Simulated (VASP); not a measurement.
# Sn2Ge3 (P6_3/mmc) in VASP: single point with PBE

Aim: the single point of Sn2Ge3 with PBE.

Everything below comes from runs of VASP 6.6.1. Logs are shortened: lines on timing, memory, paths and dates and some standing lists are left out, and cuts for length are marked.

**1. The cell of the first run**

The structure is hexagonal, space group P6_3/mmc (No. 194). The conventional cell has a = 4.086 Å, b = 4.086 Å, c = 17.217 Å, α = 90.00°, β = 90.00°, γ = 120.00°. Within 3.8 Å of Sn (site symmetry 3m) lie 7 Ge at 2.91 to 3.22 Å and 1 Sn at 3.41 Å. Within 3.5 Å of Ge (site symmetry 3m) lie 3 Ge at 2.67 Å and 4 Sn at 3.08 to 3.22 Å. Within 3.8 Å of Ge (site symmetry -6m2) lie 6 Sn at 2.91 Å and 2 Ge at 3.68 Å.

The cell was generated, and may not be a known phase.

**2. Single point, PBE**

INCAR

```
ALGO = Normal
EDIFF = 1E-6
ENCUT = 500
GGA = PE
GGA_COMPAT = F
ISIF = 2
ISMEAR = 0
LASPH = T
LCHARG = F
LREAL = F
LWAVE = F
NBANDS = 81
NELM = 120
PREC = Accurate
SIGMA = 0.2
```

KPOINTS

```
k-points
0
Gamma
  5 5 1
```

POSCAR

```
Sn2Ge3
1.0
    4.0855930984     -0.0000000031      0.0000000000
   -2.0427965465      3.5382274143      0.0000000000
    0.0000000000      0.0000000000     17.2169654026
Sn Ge
4 6
Direct
    0.3333333333      0.6666666667      0.3490700528
    0.6666666667      0.3333333333      0.6509299472
    0.6666666667      0.3333333333      0.8490700528
    0.3333333333      0.6666666667      0.1509299472
    0.3333333333      0.6666666667      0.5361152133
    0.6666666667      0.3333333333      0.4638847867
    0.6666666667      0.3333333333      0.0361152133
    0.3333333333      0.6666666667      0.9638847867
    0.3333333333      0.6666666667      0.7500000000
    0.6666666667      0.3333333333      0.2500000000
```

Potentials or basis: VASP PAW PBE potentials, release 64 (Sn_d, Ge_d).

Command:

```bash
> cat potpaw_PBE.64/Sn_d/POTCAR potpaw_PBE.64/Ge_d/POTCAR > POTCAR
> mpirun -np 1 vasp_std > vasp.out
```

OUTCAR:

```text
EDIFF = 1E-6
   ENCUT = 500
   GGA = PE
   ISIF = 2
   ISMEAR = 0
   LASPH = T
   LREAL = F
   NELM = 120
   PREC = Accurate

 ion  position               nearest neighbor table
   1  0.333  0.667  0.349-  10 2.91  10 2.91  10 2.91   6 3.08   6 3.08   6 3.08   5 3.22   4 3.41

   2  0.667  0.333  0.651-   9 2.91   9 2.91   9 2.91   5 3.08   5 3.08   5 3.08   6 3.22   3 3.41

   3  0.667  0.333  0.849-   9 2.91   9 2.91   9 2.91   8 3.08   8 3.08   8 3.08   7 3.22   2 3.41

   4  0.333  0.667  0.151-  10 2.91  10 2.91  10 2.91   7 3.08   7 3.08   7 3.08   8 3.22   1 3.41

   5  0.333  0.667  0.536-   6 2.67   6 2.67   6 2.67   2 3.08   2 3.08   2 3.08   1 3.22
   6  0.667  0.333  0.464-   5 2.67   5 2.67   5 2.67   1 3.08   1 3.08   1 3.08   2 3.22
   7  0.667  0.333  0.036-   8 2.67   8 2.67   8 2.67   4 3.08   4 3.08   4 3.08   3 3.22
   8  0.333  0.667  0.964-   7 2.67   7 2.67   7 2.67   3 3.08   3 3.08   3 3.08   4 3.22
   9  0.333  0.667  0.750-   2 2.91   3 2.91   2 2.91   3 2.91   2 2.91   3 2.91
  10  0.667  0.333  0.250-   1 2.91   4 2.91   1 2.91   4 2.91   1 2.91   4 2.91

  LATTYP: Found a hexagonal cell.
 ALAT       =     4.0855930984
 C/A-ratio  =     4.2140675755

  Lattice vectors:

 A1 = (   4.0855930984,  -0.0000000031,   0.0000000000)
 A2 = (  -2.0427965465,   3.5382274143,   0.0000000000)
 A3 = (   0.0000000000,   0.0000000000,  17.2169654026)

Analysis of symmetry for initial positions (statically):
=====================================================================
 Subroutine PRICEL returns:
 Original cell was already a primitive cell.

 Routine SETGRP: Setting up the symmetry group for a
 hexagonal supercell.

 Subroutine GETGRP returns: Found 24 space group operations
 (whereof 12 operations were pure point group operations)
 out of a pool of 24 trial point group operations.

The static configuration has the point symmetry D_3d.
 The point group associated with its full space group is D_6h.

Analysis of symmetry for dynamics (positions and initial velocities):
=====================================================================
 Subroutine PRICEL returns:
 Original cell was already a primitive cell.

 Routine SETGRP: Setting up the symmetry group for a
 hexagonal supercell.

 Subroutine GETGRP returns: Found 24 space group operations
 (whereof 12 operations were pure point group operations)
 out of a pool of 24 trial point group operations.

The dynamic configuration has the point symmetry D_3d.
 The point group associated with its full space group is D_6h.

 Subroutine INISYM returns: Found 24 space group operations
 (whereof 12 operations are pure point group operations),
 and found     1 'primitive' translations

----------------------------------------------------------------------------------------

                                     Primitive cell

  volume of cell :     248.8843

  direct lattice vectors                    reciprocal lattice vectors
     4.085593098 -0.000000003  0.000000000     0.244762505  0.141313698  0.000000000
    -2.042796546  3.538227414  0.000000000     0.000000000  0.282627396  0.000000000
     0.000000000  0.000000000 17.216965403     0.000000000  0.000000000  0.058082245

  length of vectors
     4.085593098  4.085593098 17.216965403     0.282627396  0.282627396  0.058082245

  position of ions in fractional coordinates (direct lattice)
     0.333333333  0.666666667  0.349070053
     0.666666667  0.333333333  0.650929947
     0.666666667  0.333333333  0.849070053
     0.333333333  0.666666667  0.150929947
     0.333333333  0.666666667  0.536115213
     0.666666667  0.333333333  0.463884787
     0.666666667  0.333333333  0.036115213
     0.333333333  0.666666667  0.963884787
     0.333333333  0.666666667  0.750000000
     0.666666667  0.333333333  0.250000000

  ion indices of the primitive-cell ions
   primitive index   ion index
                 1           1
                 2           2
                 3           3
                 4           4
                 5           5
                 6           6
                 7           7
                 8           8
                 9           9
                10          10

----------------------------------------------------------------------------------------

 KPOINTS: k-points

Automatic generation of k-mesh.
 Grid dimensions read from file:
 generate k-points for:    5    5    1

 Generating k-lattice:

  Cartesian coordinates                     Fractional coordinates (reciprocal lattice)
     0.048952501  0.028262740  0.000000000     0.200000000  0.000000000  0.000000000
     0.000000000  0.056525479  0.000000000     0.000000000  0.200000000  0.000000000
     0.000000000  0.000000000  0.058082245     0.000000000  0.000000000  1.000000000

  Length of vectors
     0.056525479  0.056525479  0.058082245

  Shift w.r.t. Gamma in fractional coordinates (k-lattice)
     0.000000000  0.000000000  0.000000000

 Subroutine IBZKPT returns following result:
 ===========================================

 Found      5 irreducible k-points:

 Following reciprocal coordinates:
            Coordinates               Weight
  0.000000  0.000000  0.000000      1.000000
  0.200000  0.000000  0.000000      6.000000
  0.400000  0.000000  0.000000      6.000000
  0.200000  0.200000  0.000000      6.000000
  0.400000  0.200000  0.000000      6.000000
   k-points           NKPTS =      5   k-points in BZ     NKDIM =      5   number of bands    NBANDS=     81
   number of dos      NEDOS =    301   number of ions     NIONS =     10
   total plane-waves  NPLWV = 113400
   dimension x,y,z NGX =    30 NGY =   30 NGZ =  126
   dimension x,y,z NGXF=    60 NGYF=   60 NGZF=  252
   ions per type =               4   6
   NGX,Y,Z   is equivalent  to a cutoff of  12.21, 12.21, 12.17 a.u.
   NGXF,Y,Z  is equivalent  to a cutoff of  24.41, 24.41, 24.33 a.u.
 SYSTEM =  unknown system
   PREC   = accura    normal or accurate (medium, high low for compatibility)
   ISTART =      0    job   : 0-new  1-cont  2-samecut
   ICHARG =      2    charge: 1-file 2-atom 10-const
   ISPIN  =      1    spin polarized calculation?
   LNONCOLLINEAR =      F non collinear calculations
   LSORBIT =      F    spin-orbit coupling
   LASPH  =      T    aspherical Exc in radial PAW
   ENCUT  =  500.0 eV  36.75 Ry    6.06 a.u.   7.45  7.45 31.39*2*pi/ulx,y,z
   NELM   =    120;   NELMIN=  2; NELMDL= -5     # of ELM steps
   EDIFF  = 0.1E-05   stopping-criterion for ELM
   LREAL  =      F    real-space projection
   EDIFFG = 0.1E-04   stopping-criterion for IOM
   NSW    =      0    number of steps for IOM
   IBRION =     -1    ionic relax: 0-MD 1-quasi-New 2-CG
   NFREE  =      0    steps in history (QN), initial steepest desc. (CG)
   ISIF   =      2    stress and relaxation
   ISYM   =      2    0-nonsym 1-usesym 2-fastsym
   POTIM  = 0.5000    time-step for ionic-motion
   TEBEG  =    0.0;   TEEND  =   0.0 temperature during run
   PSTRESS=    0.0 pullay stress
   NELECT =     140.0000    total number of electrons
   NUPDOWN=      -1.0000    fix difference up-down
   EMIN   =  10.00;   EMAX   =-10.00  energy-range for DOS
   EFERMI =   0.00;   METHOD = LEGACY
   ISMEAR =     0;   SIGMA  =   0.20  broadening in eV -4-tet -1-fermi 0-gaus
   EFERMI_NEDOS =   21; number of points for ismear=-14 and -15
   IALGO  =     38    algorithm
   IMIX   =      4    mixing-type and parameters
     AMIX     =   0.40;   BMIX     =  1.00
     AMIX_MAG =   1.60;   BMIX_MAG =  1.00
  volume/ion in A,a.u.               =      24.89       167.96
  Fermi-wavevector in a.u.,A,eV,Ry     =   1.351403  2.553782 24.848201  1.826291
  Thomas-Fermi vector in A             =   2.478828
   LORBIT       =      0    0 simple, 1 ext, 2 COOP (PROOUT), +10 PAW based schemes
   GGA     = PE    functional components
   LHFCALC =     F    Hartree Fock is set to
   AEXX    =    0.0000 exact exchange contribution
   IVDW    =     0    specifies the selected vdW correction
   LEPSILON=     F    determine dielectric tensor
   LRPA    =     F    only Hartree local field effects (RPA)
 non-spin polarized calculation
 Gauss-broadening in eV      SIGMA  =   0.20
  energy-cutoff  :      500.00
  volume of cell :      248.88
 maximum number of plane-waves:      6349
 NGX is ok and might be reduce to    30
   NGX = 15   NGY = 15   NGZ = 63

 number of electron     139.9999958 magnetization

 Free energy of the ion-electron system (eV)
  ---------------------------------------------------
  ext. energy  EPLUGINS =         0.00000000
  ---------------------------------------------------
  free energy    TOTEN  =       -40.62687022 eV

  energy without entropy =      -40.56664887  energy(sigma->0) =      -40.59675954

 E-fermi :   6.1690     XC(G=0): -10.1274

 val. band max:        6.1387952196   @ k =   0.2000   0.0000   0.0000
 cond. band min:       6.2454158680   @ k =   0.0000   0.0000   0.0000
 fundamental gap:      0.1066206484
 Fermi energy:         6.1690020065

 k-point     1 :       0.0000    0.0000    0.0000
  band No.  band energies     occupation
      1     -18.6032      2.00000
      2     -18.6032      2.00000
      3     -18.6031      2.00000
      4     -18.6031      2.00000
      5     -18.5559      2.00000
      6     -18.5557      2.00000
[... 73 lines left out ...]
     80       9.3115      0.00000
     81       9.3474      0.00000

 k-point     2 :       0.2000    0.0000    0.0000
  band No.  band energies     occupation
      1     -18.6014      2.00000
      2     -18.6014      2.00000
      3     -18.5947      2.00000
      4     -18.5947      2.00000
      5     -18.5538      2.00000
      6     -18.5538      2.00000
[... 73 lines left out ...]
     80       9.4283      0.00000
     81       9.7790      0.00000

 k-point     3 :       0.4000    0.0000    0.0000
  band No.  band energies     occupation
      1     -18.5983      2.00000
      2     -18.5982      2.00000
      3     -18.5763      2.00000
      4     -18.5763      2.00000
      5     -18.5527      2.00000
      6     -18.5526      2.00000
[... 73 lines left out ...]
     80       9.1184      0.00000
     81       9.1403      0.00000

 k-point     4 :       0.2000    0.2000    0.0000
  band No.  band energies     occupation
      1     -18.5991      2.00000
      2     -18.5991      2.00000
      3     -18.5810      2.00000
      4     -18.5810      2.00000
      5     -18.5512      2.00000
      6     -18.5511      2.00000
[... 73 lines left out ...]
     80       9.7275      0.00000
     81      10.2268      0.00000

 k-point     5 :       0.4000    0.2000    0.0000
  band No.  band energies     occupation
      1     -18.5973      2.00000
      2     -18.5973      2.00000
      3     -18.5690      2.00000
      4     -18.5689      2.00000
      5     -18.5548      2.00000
      6     -18.5547      2.00000
[... 73 lines left out ...]
     80      10.3796      0.00000
     81      10.4348      0.00000

------------------------ aborting loop because EDIFF is reached ----------------------------------------

  FORCE on cell =-STRESS in cart. coord.  units (eV):
  Direction    XX          YY          ZZ          XY          YZ          ZX
  --------------------------------------------------------------------------------------
  -------------------------------------------------------------------------------------
  Total        0.1547915      0.1547915     -0.1950017      0.0000000      0.0000000      0.0000000
  in kB        0.9964609      0.9964609     -1.2553118      0.0000000      0.0000000      0.0000000
  external PRESSURE =       0.2458700 kB  Pullay stress =       0.0000000 kB

 VOLUME and BASIS-vectors are now :
 -----------------------------------------------------------------------------
  energy-cutoff  :      500.00
  volume of cell :      248.88
      direct lattice vectors                 reciprocal lattice vectors
     4.085593098 -0.000000003  0.000000000     0.244762505  0.141313698  0.000000000
    -2.042796546  3.538227414  0.000000000     0.000000000  0.282627396  0.000000000
     0.000000000  0.000000000 17.216965403     0.000000000  0.000000000  0.058082245

 POSITION                                       TOTAL-FORCE (eV/Angst)
 -----------------------------------------------------------------------------------
      0.00000      2.35882      6.00993        -0.000000      0.000000      0.025478
      2.04280      1.17941     11.20704         0.000000      0.000000     -0.025478
      2.04280      1.17941     14.61841         0.000000     -0.000000      0.025478
      0.00000      2.35882      2.59856        -0.000000     -0.000000     -0.025478
      0.00000      2.35882      9.23028        -0.000000     -0.000000      0.030957
      2.04280      1.17941      7.98669         0.000000      0.000000     -0.030957
      2.04280      1.17941      0.62179         0.000000      0.000000      0.030957
      0.00000      2.35882     16.59517        -0.000000     -0.000000     -0.030957
      0.00000      2.35882     12.91272         0.000000     -0.000000      0.000000
      2.04280      1.17941      4.30424        -0.000000      0.000000      0.000000
 -----------------------------------------------------------------------------------
    total drift:                               -0.000000      0.000000      0.000000

  FREE ENERGIE OF THE ION-ELECTRON SYSTEM (eV)
  ---------------------------------------------------
  free  energy   TOTEN  =       -40.6268702206 eV

  energy  without entropy=      -40.5666488693  energy(sigma->0) =      -40.59675954
```

Wall time 2.9 min (1 thread of Intel Xeon (Emerald Rapids), shared host); peak memory 0.36 GiB.

What came out:

```yaml
Free_energy: -40.6269 eV
Pressure: 0.0 GPa
Largest_force: 0.031 eV/Å
Band_gap_on_the_k_mesh: zero (bands 70 and 71 overlap by 1.11 eV)
```

Forces on the atoms (eV/Å):
```
Sn   0.000  0.000  0.025
Sn   0.000  0.000 -0.025
Sn   0.000  0.000  0.025
Sn   0.000  0.000 -0.025
Ge   0.000  0.000  0.031
Ge   0.000  0.000 -0.031
Ge   0.000  0.000  0.031
Ge   0.000  0.000 -0.031
Ge   0.000  0.000  0.000
Ge   0.000  0.000  0.000
```

Levels at points of the mesh, in eV from the Fermi level:
| k point | band 67 | band 68 | band 69 | band 70 | band 71 | band 72 | band 73 | band 74 | band 75 | band 76 |
| --- | --- | --- | --- | --- | --- | --- | --- | --- | --- | --- |
| (0.00, 0.00, 0.00) | 0.08 | 0.51 | 0.51 | 0.59 | 0.62 | 0.62 | 1.96 | 2.24 | 2.24 | 2.82 |

Caveat: the k points lie up to 0.36 Å⁻¹ apart, too coarse for converged energies and pressures of a metal; spin-orbit coupling is left out, which moves the levels of the heavy elements.

The gap in the log of VASP goes by the Fermi energy; the results here count the filled bands.